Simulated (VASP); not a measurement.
# V (P6_3/mmc) in VASP: further runs, part 2 of 2

VASP 6.6.1. The steps go on from the part before.

## 4. Single point, PBE, collinear spin, ferromagnetic start (15.51 Å³/atom)

This run uses another cell than the first one, of 15.51 Å³/atom.

Contents of INCAR:

```
  PREC = Accurate
  ENCUT = 520
  EDIFF = 1E-6
  ISMEAR = -1
  SIGMA = 0.05
  LREAL = F
  LASPH = T
  NELM = 150
  ALGO = Normal
  ISIF = 2
  LWAVE = F
  LCHARG = F
  ISPIN = 2
  MAGMOM = 1 1 1 1
  LORBIT = 11
  LMAXMIX = 4
  GGA = PE
  NBANDS = 38
```

Contents of KPOINTS:

```
Automatic mesh
0
Gamma
  15 15 4
```

Contents of POSCAR:

```
V
1.0
    2.7307865882      0.0000000000      0.0000000000
   -1.3653932941      2.3649305577      0.0000000000
    0.0000000000      0.0000000000      9.6057983323
V
4
Direct
    0.0000000000      0.0000000000      0.0000000000
    0.0000000000      0.0000000000      0.5000000000
    0.3333333333      0.6666666667      0.2500000000
    0.6666666667      0.3333333333      0.7500000000
```

Potentials or basis: VASP PAW PBE potentials, release 64 (V_sv).

On the command line:

```console
> cat potpaw_PBE.64/V_sv/POTCAR > POTCAR
> mpirun -np 1 vasp_std > vasp.out
```

OUTCAR:

```text
PREC = Accurate
   ENCUT = 520
   EDIFF = 1E-6
   ISMEAR = -1
   LREAL = F
   LASPH = T
   NELM = 150
   ISIF = 2
   ISPIN = 2
   LORBIT = 11
   GGA = PE

 ion  position               nearest neighbor table
   1  0.000  0.000  0.000-   3 2.87   4 2.87   4 2.87   3 2.87   4 2.87   3 2.87
   2  0.000  0.000  0.500-   3 2.87   4 2.87   4 2.87   3 2.87   4 2.87   3 2.87
   3  0.333  0.667  0.250-   1 2.87   2 2.87   1 2.87   2 2.87   1 2.87   2 2.87
   4  0.667  0.333  0.750-   1 2.87   2 2.87   1 2.87   2 2.87   1 2.87   2 2.87

  LATTYP: Found a hexagonal cell.
 ALAT       =     2.7307865882
 C/A-ratio  =     3.5175939320

  Lattice vectors:

 A1 = (   2.7307865882,   0.0000000000,   0.0000000000)
 A2 = (  -1.3653932941,   2.3649305577,   0.0000000000)
 A3 = (   0.0000000000,   0.0000000000,   9.6057983323)

Analysis of symmetry for initial positions (statically):
=====================================================================
 Subroutine PRICEL returns:
 Original cell was already a primitive cell.

 Routine SETGRP: Setting up the symmetry group for a
 hexagonal supercell.

 Subroutine GETGRP returns: Found 24 space group operations
 (whereof 12 operations were pure point group operations)
 out of a pool of 24 trial point group operations.

The static configuration has the point symmetry D_3d.
 The point group associated with its full space group is D_6h.

Analysis of symmetry for dynamics (positions and initial velocities):
=====================================================================
 Subroutine PRICEL returns:
 Original cell was already a primitive cell.

 Routine SETGRP: Setting up the symmetry group for a
 hexagonal supercell.

 Subroutine GETGRP returns: Found 24 space group operations
 (whereof 12 operations were pure point group operations)
 out of a pool of 24 trial point group operations.

The dynamic configuration has the point symmetry D_3d.
 The point group associated with its full space group is D_6h.

Analysis of structural, dynamic, and magnetic symmetry:
[... 166 lines left out ...]

 val. band max:        8.3324419832   @ k =   0.2667   0.2000   0.5000
 cond. band min:       8.3438791677   @ k =   0.0667   0.0667   0.2500
 fundamental gap:      0.0114371845
 Fermi energy:         8.3386430223

 spin component 1

 k-point     1 :       0.0000    0.0000    0.0000
  band No.  band energies     occupation
      1     -55.8259      1.00000
      2     -55.8056      1.00000
      3     -55.7554      1.00000
      4     -55.7349      1.00000
      5     -29.8357      1.00000
      6     -29.6112      1.00000
[... 973 lines left out ...]
     37      13.2032      0.00000
     38      13.8091      0.00000

 [... further k-points ...]

 spin component 2

 k-point     1 :       0.0000    0.0000    0.0000
  band No.  band energies     occupation
      1     -55.8261      1.00000
      2     -55.8060      1.00000
      3     -55.7551      1.00000
      4     -55.7347      1.00000
      5     -29.8358      1.00000
      6     -29.6115      1.00000
[... 973 lines left out ...]
     37      13.2033      0.00000
     38      13.8089      0.00000

 [... further k-points ...]

------------------------ aborting loop because EDIFF is reached ----------------------------------------

  FORCE on cell =-STRESS in cart. coord.  units (eV):
  Direction    XX          YY          ZZ          XY          YZ          ZX
  --------------------------------------------------------------------------------------
  -------------------------------------------------------------------------------------
  Total       -5.9953328     -5.9953328     -6.1907228      0.0000000      0.0000000      0.0000000
  in kB     -154.8403906   -154.8403906   -159.8866944      0.0000000      0.0000000      0.0000000
  external PRESSURE =    -156.5224919 kB  Pullay stress =       0.0000000 kB

 VOLUME and BASIS-vectors are now :
 -----------------------------------------------------------------------------
  energy-cutoff  :      520.00
  volume of cell :       62.04
      direct lattice vectors                 reciprocal lattice vectors
     2.730786588  0.000000000  0.000000000     0.366194855  0.211422698  0.000000000
    -1.365393294  2.364930558  0.000000000     0.000000000  0.422845397  0.000000000
     0.000000000  0.000000000  9.605798332     0.000000000  0.000000000  0.104103789

 POSITION                                       TOTAL-FORCE (eV/Angst)
 -----------------------------------------------------------------------------------
      0.00000      0.00000      0.00000        -0.000000      0.000000      0.000000
      0.00000      0.00000      4.80290        -0.000000      0.000000      0.000000
     -0.00000      1.57662      2.40145        -0.000000      0.000000     -0.000000
      1.36539      0.78831      7.20435         0.000000      0.000000     -0.000000
 -----------------------------------------------------------------------------------
    total drift:                                0.000000     -0.000000      0.000000

  FREE ENERGIE OF THE ION-ELECTRON SYSTEM (eV)
  ---------------------------------------------------
  free  energy   TOTEN  =       -34.7031991494 eV

  energy  without entropy=      -34.6425977091  energy(sigma->0) =      -34.67289843

 total charge

# of ion       s       p       d       tot
------------------------------------------
    1        2.312   6.187   2.941  11.440
    2        2.312   6.187   2.941  11.440
    3        2.309   6.178   2.961  11.448
    4        2.309   6.178   2.961  11.448
--------------------------------------------------
tot          9.244  24.730  11.803  45.777

 magnetization (x)

# of ion       s       p       d       tot
------------------------------------------
    1       -0.000  -0.000  -0.000  -0.000
    2       -0.000  -0.000  -0.000  -0.000
    3        0.000   0.000   0.000   0.000
    4        0.000   0.000   0.000   0.000
--------------------------------------------------
tot          0.000   0.000  -0.000  -0.000
```

OSZICAR:

```text
N       E                     dE             d eps       ncg     rms          rms(c)
DAV:   1     0.739137771329E+03    0.73914E+03   -0.29654E+04 12312   0.157E+03
DAV:   2    -0.923812816384E+01   -0.74838E+03   -0.72943E+03 12474   0.536E+02
DAV:   3    -0.396485666875E+02   -0.30410E+02   -0.29054E+02 14786   0.124E+02
DAV:   4    -0.402489520138E+02   -0.60039E+00   -0.59260E+00 14500   0.169E+01
DAV:   5    -0.402579138793E+02   -0.89619E-02   -0.89529E-02 13818   0.214E+00    0.308E+01
DAV:   6    -0.344624874749E+02    0.57954E+01   -0.31814E+01 12808   0.386E+01    0.424E+00
DAV:   7    -0.346260494485E+02   -0.16356E+00   -0.61164E-01 14810   0.579E+00    0.316E+00
DAV:   8    -0.347260580589E+02   -0.10001E+00   -0.58296E-01 16138   0.544E+00    0.381E+00
DAV:   9    -0.346492617119E+02    0.76796E-01   -0.64488E-01 16162   0.444E+00    0.189E+00
DAV:  10    -0.346652423015E+02   -0.15981E-01   -0.69147E-02 15844   0.191E+00    0.837E-01
DAV:  11    -0.346873291772E+02   -0.22087E-01   -0.12232E-02 13972   0.849E-01    0.537E-01
DAV:  12    -0.346988862160E+02   -0.11557E-01   -0.45532E-03 14778   0.351E-01    0.268E-01
DAV:  13    -0.347029873550E+02   -0.41011E-02   -0.20150E-03 13778   0.243E-01    0.862E-02
DAV:  14    -0.347031500658E+02   -0.16271E-03   -0.13959E-04 14516   0.934E-02    0.471E-02
DAV:  15    -0.347031891474E+02   -0.39082E-04   -0.23819E-05 14794   0.425E-02    0.190E-02
DAV:  16    -0.347031960527E+02   -0.69052E-05   -0.63368E-06 11022   0.159E-02    0.628E-03
DAV:  17    -0.347031984709E+02   -0.24182E-05   -0.16614E-06  7732   0.942E-03    0.303E-03
DAV:  18    -0.347031991494E+02   -0.67854E-06   -0.28737E-07  6390   0.399E-03
   1 F= -.34703199E+02 E0= -.34672898E+02  d E =-.606014E-01  mag=     0.0001
```

stdout:

```text
POSCAR found type information on POSCAR V
 POSCAR found :  1 types and       4 ions
 scaLAPACK will be used
 LDA part: xc-table for (Slater+PW92), standard interpolation
 POSCAR, INCAR and KPOINTS ok, starting setup
 FFT: planning ... GRIDC
 FFT: planning ... GRID_SOFT
 FFT: planning ... GRID
 WAVECAR not read
 entering main loop
```

Run time: 4.1 min. Hardware: 1 thread of Intel Xeon 6975P-C (Granite Rapids), shared host; peak memory 0.36 GiB.

Results:

```
Free energy                                           : -34.7032 eV
Pressure                                              : -15.7 GPa
Band gap on the k mesh                                : zero (filled and empty bands overlap)
Net moment                                            : 0.00 μB per cell
Valence electrons inside the program's atomic spheres : V 11.44, 11.45 (each value once)
```

Levels at points of the mesh, in eV from the Fermi level:
Spin up:
```
           k point  band 22  band 23  band 24  band 25  band 26  band 27  band 28  band 29  band 30  band 31
(0.00, 0.00, 0.00)    -0.76    -0.29    -0.08     0.23     0.23     0.27     0.27     0.46     0.46     0.51
(0.00, 0.00, 0.50)    -0.61    -0.46    -0.46     0.28     0.28     0.28     0.28     0.44     0.44     0.44
```
Spin down:
```
           k point  band 24  band 25  band 26  band 27  band 28  band 29
(0.00, 0.00, 0.00)    -0.08     0.23     0.23     0.27     0.27     0.46
(0.00, 0.00, 0.50)    -0.46     0.28     0.28     0.28     0.28     0.44
```

Caveat: the cell stands under tension; the moments typed at the start vanished in this run.

## 5. The runs side by side

```tsv
cell	gap on the mesh (eV)	pressure (GPa)	moment (μB)
a = 2.664, b = 2.664, c = 9.371 Å, angles 90.0, 90.0, 120.0°, 4 atoms	none	-6.1	0.00
a = 2.698, b = 2.698, c = 9.490 Å, angles 90.0, 90.0, 120.0°, 4 atoms	none	-11.4	0.00
a = 2.731, b = 2.731, c = 9.606 Å, angles 90.0, 90.0, 120.0°, 4 atoms	none	-15.7	0.00
```

Alike in all rows: task single point; level PBE; potentials or basis VASP PAW PBE potentials, release 64 (V_sv); spin collinear, ferromagnetic start; k mesh 15 × 15 × 4; cutoff (eV) 520; smearing fermi-dirac 0.05 eV.

Caveats: the cell stands under tension; the moments typed at the start vanished in this run.

Absolute energies hang on the potentials; compare differences alone.
